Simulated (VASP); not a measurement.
# PbSe (Fm-3m) in VASP: a series of runs

PbSe is run at these levels: PBE+D3(BJ); tasks: single point.

All numbers are computed with VASP 6.6.1; they aren't measurements. Logs are shortened: lines on timing, memory, paths and dates and some standing lists are left out, and cuts for length are marked.

### 1 The cell of the first run

The structure is cubic, space group Fm-3m (No. 225). The conventional cell has a = 6.195 Å, b = 6.195 Å, c = 6.195 Å, α = 90.00°, β = 90.00°, γ = 90.00°. Pb (site symmetry m-3m) has 6 Se at 3.10 Å within 4.1 Å. Se (site symmetry m-3m) has 6 Pb at 3.10 Å within 4.1 Å.

### 2 Single point, PBE+D3(BJ) (29.72 Å³/atom)

Contents of INCAR:

```
SYSTEM = PbSe
  PREC = Accurate
  ENCUT = 500
  EDIFF = 1E-6
  ISMEAR = 0
  SIGMA = 0.01
  LREAL = .FALSE.
  LASPH = .TRUE.
  NELM = 120
  ALGO = Normal
  ISIF = 2
  LWAVE = .FALSE.
  LCHARG = .TRUE.
  GGA = PE
  IVDW = 12
  LELF = .TRUE.
  LVHAR = .TRUE.
  NBANDS = 17
  GGA_COMPAT = .FALSE.
```

Contents of KPOINTS:

```
Automatic mesh
0
G
  10 10 10
  0 0 0
```

Contents of POSCAR:

```
PbSe
1.0
    0.0000000000      3.0974703051      3.0974703051
    3.0974703051      0.0000000000      3.0974703051
    3.0974703051      3.0974703051      0.0000000000
Pb Se
1 1
Direct
    0.0000000000      0.0000000000      0.0000000000
    0.5000000000      0.5000000000      0.5000000000
```

Potentials or basis: VASP PAW PBE potentials, release 64 (Pb_d, Se).

Command:

```console
> cat potpaw_PBE.64/Pb_d/POTCAR potpaw_PBE.64/Se/POTCAR > POTCAR
> mpirun -np 1 vasp_std > vasp.out
```

OUTCAR:

```text
SYSTEM = PbSe
   PREC = Accurate
   ENCUT = 500
   EDIFF = 1E-6
   ISMEAR = 0
   LREAL = .FALSE.
   LASPH = .TRUE.
   NELM = 120
   ISIF = 2
   GGA = PE
   IVDW = 12
 IVDW          = 12

 ion  position               nearest neighbor table
   1  0.000  0.000  0.000-   2 3.10   2 3.10   2 3.10   2 3.10   2 3.10   2 3.10
   2  0.500  0.500  0.500-   1 3.10   1 3.10   1 3.10   1 3.10   1 3.10   1 3.10

  LATTYP: Found a face centered cubic cell.
 ALAT       =     6.1949406102

  Lattice vectors:

 A1 = (   0.0000000000,   3.0974703051,   3.0974703051)
 A2 = (   3.0974703051,   0.0000000000,   3.0974703051)
 A3 = (   3.0974703051,   3.0974703051,   0.0000000000)

Analysis of symmetry for initial positions (statically):
=====================================================================
 Subroutine PRICEL returns:
 Original cell was already a primitive cell.

 Routine SETGRP: Setting up the symmetry group for a
 face centered cubic supercell.

 Subroutine GETGRP returns: Found 48 space group operations
 (whereof 48 operations were pure point group operations)
 out of a pool of 48 trial point group operations.

The static configuration has the point symmetry O_h .

Analysis of symmetry for dynamics (positions and initial velocities):
=====================================================================
 Subroutine PRICEL returns:
 Original cell was already a primitive cell.

 Routine SETGRP: Setting up the symmetry group for a
 face centered cubic supercell.

 Subroutine GETGRP returns: Found 48 space group operations
 (whereof 48 operations were pure point group operations)
 out of a pool of 48 trial point group operations.

The dynamic configuration has the point symmetry O_h .

 Subroutine INISYM returns: Found 48 space group operations
 (whereof 48 operations are pure point group operations),
 and found     1 'primitive' translations

----------------------------------------------------------------------------------------

                                     Primitive cell

  volume of cell :      59.4363

  direct lattice vectors                    reciprocal lattice vectors
     0.000000000  3.097470305  3.097470305    -0.161422048  0.161422048  0.161422048
     3.097470305  0.000000000  3.097470305     0.161422048 -0.161422048  0.161422048
     3.097470305  3.097470305  0.000000000     0.161422048  0.161422048 -0.161422048

  length of vectors
     4.380484515  4.380484515  4.380484515     0.279591188  0.279591188  0.279591188

  position of ions in fractional coordinates (direct lattice)
     0.000000000  0.000000000  0.000000000
     0.500000000  0.500000000  0.500000000

  ion indices of the primitive-cell ions
   primitive index   ion index
                 1           1
                 2           2

----------------------------------------------------------------------------------------

 KPOINTS: Automatic mesh

Automatic generation of k-mesh.
 Grid dimensions read from file:
 generate k-points for:   10   10   10

 Generating k-lattice:

  Cartesian coordinates                     Fractional coordinates (reciprocal lattice)
    -0.016142205  0.016142205  0.016142205     0.100000000  0.000000000  0.000000000
     0.016142205 -0.016142205  0.016142205     0.000000000  0.100000000  0.000000000
     0.016142205  0.016142205 -0.016142205     0.000000000  0.000000000  0.100000000

  Length of vectors
     0.027959119  0.027959119  0.027959119

  Shift w.r.t. Gamma in fractional coordinates (k-lattice)
     0.000000000  0.000000000  0.000000000

 Subroutine IBZKPT returns following result:
 ===========================================

 Found     47 irreducible k-points:

 Following reciprocal coordinates:
            Coordinates               Weight
  0.000000  0.000000  0.000000      1.000000
  0.100000  0.000000  0.000000      8.000000
  0.200000  0.000000  0.000000      8.000000
  0.300000  0.000000  0.000000      8.000000
  0.400000  0.000000  0.000000      8.000000
  0.500000  0.000000  0.000000      4.000000
[... 16 lines left out ...]
  0.300000  0.300000  0.000000      6.000000
  0.400000  0.300000  0.000000     24.000000
 [... further k-points ...]
   k-points           NKPTS =     47   k-points in BZ     NKDIM =     47   number of bands    NBANDS=     17
   number of dos      NEDOS =    301   number of ions     NIONS =      2
   total plane-waves  NPLWV =  32768
   dimension x,y,z NGX =    32 NGY =   32 NGZ =   32
   dimension x,y,z NGXF=    64 NGYF=   64 NGZF=   64
   ions per type =               1   1
   NGX,Y,Z   is equivalent  to a cutoff of  12.14, 12.14, 12.14 a.u.
   NGXF,Y,Z  is equivalent  to a cutoff of  24.29, 24.29, 24.29 a.u.
 SYSTEM =  PbSe
   PREC   = accura    normal or accurate (medium, high low for compatibility)
   ISTART =      0    job   : 0-new  1-cont  2-samecut
   ICHARG =      2    charge: 1-file 2-atom 10-const
   ISPIN  =      1    spin polarized calculation?
   LNONCOLLINEAR =      F non collinear calculations
   LSORBIT =      F    spin-orbit coupling
   LASPH  =      T    aspherical Exc in radial PAW
   ENCUT  =  500.0 eV  36.75 Ry    6.06 a.u.   7.99  7.99  7.99*2*pi/ulx,y,z
   NELM   =    120;   NELMIN=  2; NELMDL= -5     # of ELM steps
   EDIFF  = 0.1E-05   stopping-criterion for ELM
   LREAL  =      F    real-space projection
   EDIFFG = 0.1E-04   stopping-criterion for IOM
   NSW    =      0    number of steps for IOM
   IBRION =     -1    ionic relax: 0-MD 1-quasi-New 2-CG
   NFREE  =      0    steps in history (QN), initial steepest desc. (CG)
   ISIF   =      2    stress and relaxation
   ISYM   =      2    0-nonsym 1-usesym 2-fastsym
   POTIM  = 0.5000    time-step for ionic-motion
   TEBEG  =    0.0;   TEEND  =   0.0 temperature during run
   PSTRESS=    0.0 pullay stress
   NELECT =      20.0000    total number of electrons
   NUPDOWN=      -1.0000    fix difference up-down
   EMIN   =  10.00;   EMAX   =-10.00  energy-range for DOS
   EFERMI =   0.00;   METHOD = LEGACY
   ISMEAR =     0;   SIGMA  =   0.01  broadening in eV -4-tet -1-fermi 0-gaus
   EFERMI_NEDOS =   21; number of points for ismear=-14 and -15
   IALGO  =     38    algorithm
   IMIX   =      4    mixing-type and parameters
     AMIX     =   0.40;   BMIX     =  1.00
     AMIX_MAG =   1.60;   BMIX_MAG =  1.00
  volume/ion in A,a.u.               =      29.72       200.55
  Fermi-wavevector in a.u.,A,eV,Ry     =   1.138678  2.151790 17.641152  1.296588
  Thomas-Fermi vector in A             =   2.275382
   LORBIT       =      0    0 simple, 1 ext, 2 COOP (PROOUT), +10 PAW based schemes
   GGA     = PE    functional components
   LHFCALC =     F    Hartree Fock is set to
   AEXX    =    0.0000 exact exchange contribution
   IVDW    =    12    specifies the selected vdW correction
   LEPSILON=     F    determine dielectric tensor
   LRPA    =     F    only Hartree local field effects (RPA)
 non-spin polarized calculation
 Gauss-broadening in eV      SIGMA  =   0.01
  energy-cutoff  :      500.00
  volume of cell :       59.44
 maximum number of plane-waves:      1524
   NGX = 15   NGY = 15   NGZ = 15

 number of electron      19.9999993 magnetization

 Free energy of the ion-electron system (eV)
  ---------------------------------------------------
  ext. energy  EPLUGINS =         0.00000000
  ---------------------------------------------------
  free energy    TOTEN  =        -8.19697512 eV

  energy without entropy =       -8.19697512  energy(sigma->0) =       -8.19697512

 E-fermi :   4.6660     XC(G=0):  -9.3653

 val. band max:        4.6058298443   @ k =   0.5000   0.0000   0.0000
 cond. band min:       5.0109220282   @ k =   0.5000   0.0000   0.0000
 fundamental gap:      0.4050921839
 Fermi energy:         4.6659919912

 k-point     1 :       0.0000    0.0000    0.0000
  band No.  band energies     occupation
      1     -12.1500      2.00000
      2     -12.1500      2.00000
      3     -12.1500      2.00000
      4     -12.1443      2.00000
      5     -12.1443      2.00000
      6      -8.6636      2.00000
[... 9 lines left out ...]
     16      11.2255      0.00000
     17      12.8091      0.00000

 k-point     2 :       0.1000    0.0000    0.0000
  band No.  band energies     occupation
      1     -12.1496      2.00000
      2     -12.1490      2.00000
      3     -12.1490      2.00000
      4     -12.1445      2.00000
      5     -12.1445      2.00000
      6      -8.5921      2.00000
[... 9 lines left out ...]
     16      11.4439      0.00000
     17      13.5226      0.00000

 k-point     3 :       0.2000    0.0000    0.0000
  band No.  band energies     occupation
      1     -12.1527      2.00000
      2     -12.1527      2.00000
      3     -12.1487      2.00000
      4     -12.1389      2.00000
      5     -12.1389      2.00000
      6      -8.3894      2.00000
[... 9 lines left out ...]
     16      12.0070      0.00000
     17      14.9186      0.00000

 k-point     4 :       0.3000    0.0000    0.0000
  band No.  band energies     occupation
      1     -12.1589      2.00000
      2     -12.1589      2.00000
      3     -12.1478      2.00000
      4     -12.1303      2.00000
      5     -12.1303      2.00000
      6      -8.0971      2.00000
[... 9 lines left out ...]
     16      12.8651      0.00000
     17      16.2145      0.00000

 k-point     5 :       0.4000    0.0000    0.0000
  band No.  band energies     occupation
      1     -12.1639      2.00000
      2     -12.1639      2.00000
      3     -12.1471      2.00000
      4     -12.1232      2.00000
      5     -12.1232      2.00000
      6      -7.8090      2.00000
[... 9 lines left out ...]
     16      13.9596      0.00000
     17      15.6489      0.00000

 k-point     6 :       0.5000    0.0000    0.0000
  band No.  band energies     occupation
      1     -12.1658      2.00000
      2     -12.1658      2.00000
      3     -12.1469      2.00000
      4     -12.1205      2.00000
      5     -12.1205      2.00000
      6      -7.6803      2.00000
[... 9 lines left out ...]
     16      14.8075      0.00000
     17      14.8075      0.00000

 k-point     7 :       0.1000    0.1000    0.0000
  band No.  band energies     occupation
      1     -12.1515      2.00000
      2     -12.1495      2.00000
      3     -12.1465      2.00000
      4     -12.1465      2.00000
      5     -12.1427      2.00000
      6      -8.5678      2.00000
[... 9 lines left out ...]
     16      11.8604      0.00000
     17      13.1871      0.00000

 k-point     8 :       0.2000    0.1000    0.0000
  band No.  band energies     occupation
      1     -12.1566      2.00000
      2     -12.1515      2.00000
      3     -12.1469      2.00000
      4     -12.1418      2.00000
      5     -12.1375      2.00000
      6      -8.4074      2.00000
[... 9 lines left out ...]
     16      12.4951      0.00000
     17      14.0518      0.00000
[... 203 lines left out ...]
      1     -12.1915      2.00000
      2     -12.1517      2.00000
      3     -12.1464      2.00000
      4     -12.1280      2.00000
      5     -12.1184      2.00000
      6      -7.5795      2.00000
[... 9 lines left out ...]
     16      15.1437      0.00000
     17      15.5428      0.00000

 k-point    20 :      -0.4000    0.2000    0.0000
  band No.  band energies     occupation
      1     -12.1860      2.00000
      2     -12.1558      2.00000
      3     -12.1412      2.00000
      4     -12.1294      2.00000
      5     -12.1216      2.00000
      6      -7.5471      2.00000
[... 9 lines left out ...]
     16      13.9486      0.00000
     17      16.1809      0.00000

 k-point    21 :      -0.3000    0.2000    0.0000
  band No.  band energies     occupation
      1     -12.1753      2.00000
      2     -12.1574      2.00000
      3     -12.1414      2.00000
      4     -12.1292      2.00000
      5     -12.1287      2.00000
      6      -7.7219      2.00000
[... 9 lines left out ...]
     16      14.1964      0.00000
     17      15.3216      0.00000

 k-point    22 :      -0.2000    0.2000    0.0000
  band No.  band energies     occupation
      1     -12.1636      2.00000
      2     -12.1568      2.00000
      3     -12.1455      2.00000
      4     -12.1359      2.00000
      5     -12.1291      2.00000
      6      -7.9938      2.00000
[... 9 lines left out ...]
     16      14.0954      0.00000
     17      14.7526      0.00000

 k-point    23 :       0.3000    0.3000    0.0000
  band No.  band energies     occupation
      1     -12.2013      2.00000
      2     -12.1601      2.00000
      3     -12.1335      2.00000
      4     -12.1252      2.00000
      5     -12.1252      2.00000
      6      -7.8943      2.00000
[... 9 lines left out ...]
     16      14.6318      0.00000
     17      15.1288      0.00000

 k-point    24 :       0.4000    0.3000    0.0000
  band No.  band energies     occupation
      1     -12.2153      2.00000
      2     -12.1600      2.00000
      3     -12.1349      2.00000
      4     -12.1210      2.00000
      5     -12.1186      2.00000
      6      -7.6717      2.00000
[... 9 lines left out ...]
     16      15.3119      0.00000
     17      16.0229      0.00000

 [... further k-points ...]

------------------------ aborting loop because EDIFF is reached ----------------------------------------

 Edisp (eV)   -0.71006

 E8    (eV) :    -0.3314

  FORCE on cell =-STRESS in cart. coord.  units (eV):
  Direction    XX          YY          ZZ          XY          YZ          ZX
  --------------------------------------------------------------------------------------
  -------------------------------------------------------------------------------------
  Total      -0.53149    -0.53149    -0.53149     0.00000     0.00000    -0.00000
  in kB     -14.32691   -14.32691   -14.32691     0.00000     0.00000    -0.00000
  external pressure =      -14.33 kB  Pullay stress =        0.00 kB

 VOLUME and BASIS-vectors are now :
 -----------------------------------------------------------------------------
  energy-cutoff  :      500.00
  volume of cell :       59.44
      direct lattice vectors                 reciprocal lattice vectors
     0.000000000  3.097470305  3.097470305    -0.161422048  0.161422048  0.161422048
     3.097470305  0.000000000  3.097470305     0.161422048 -0.161422048  0.161422048
     3.097470305  3.097470305  0.000000000     0.161422048  0.161422048 -0.161422048

 POSITION                                       TOTAL-FORCE (eV/Angst)
 -----------------------------------------------------------------------------------
      0.00000      0.00000      0.00000         0.000000     -0.000000     -0.000000
      3.09747      3.09747      3.09747        -0.000000      0.000000      0.000000
 -----------------------------------------------------------------------------------
    total drift:                                0.000000     -0.000000     -0.000000

  FREE ENERGIE OF THE ION-ELECTRON SYSTEM (eV)
  ---------------------------------------------------
  free  energy   TOTEN  =        -8.9070331960 eV

  energy  without entropy=       -8.9070331960  energy(sigma->0) =       -8.90703320
```

Run time: 34 s. Hardware: 1 thread of Intel Xeon 8481C, shared host; peak memory 0.21 GiB.

Results:

* Free energy: -8.9070 eV
* Pressure: -1.4 GPa
* Band gap on the k mesh: 0.41 eV
* Dispersion energy per atom: -0.355 eV

Levels at points of the mesh, in eV from the valence-band top:
```
           k point  band 6  band 7  band 8  band 9  band 10  band 11  band 12  band 13  band 14  band 15
(0.00, 0.00, 0.00)  -13.27   -6.33   -1.69   -1.69    -1.69     4.66     4.66     4.66     6.62     6.62
(0.50, 0.00, 0.00)  -12.29   -8.58   -1.31   -1.31     0.00     0.41     1.80     1.80     8.53    10.12
(0.50, 0.50, 0.00)  -11.97   -7.30   -4.66   -2.99    -2.99     3.87     5.50     5.50     5.92    11.24
```

Caveat: spin-orbit coupling is left out, which moves the levels of the heavy elements.

(Continued in part 2 of 2.)
